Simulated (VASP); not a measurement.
Sc:

```
Sc
1.0
     0.00000    2.30972    2.30972
     2.30972    0.00000    2.30972
     2.30972    2.30972    0.00000
Sc
1
Direct
  0.00000 0.00000 0.00000
```

Program: VASP 6.6.1. Alike in all runs: cell as given; k mesh 13 × 13 × 13; cutoff (eV) 520; smearing fermi-dirac 0.03 eV.

**Question.** Order these runs on this cell by their pressure, lowest first.
A. level PBE; potentials or basis VASP PAW PBE potentials, release 64 (Sc_sv); spin non-collinear, zero start, SOC
B. level LDA; potentials or basis VASP PAW LDA potentials, release 64 (Sc_sv); spin off
C. level PBEsol; potentials or basis VASP PAW PBE potentials, release 64 (Sc_sv); spin off

**Answer.** B (-4.9 GPa), C (-2.2 GPa), A (0.0 GPa).

Caveats: the PAW data sets were made with another functional, which shifts forces and pressure a little (some runs).

Timing: 3 timed runs behind this took 6 to 27 s of wall time each, on one MPI rank of Intel Xeon 6975P-C (Granite Rapids). The hosts were shared with other jobs, which can slow a run.
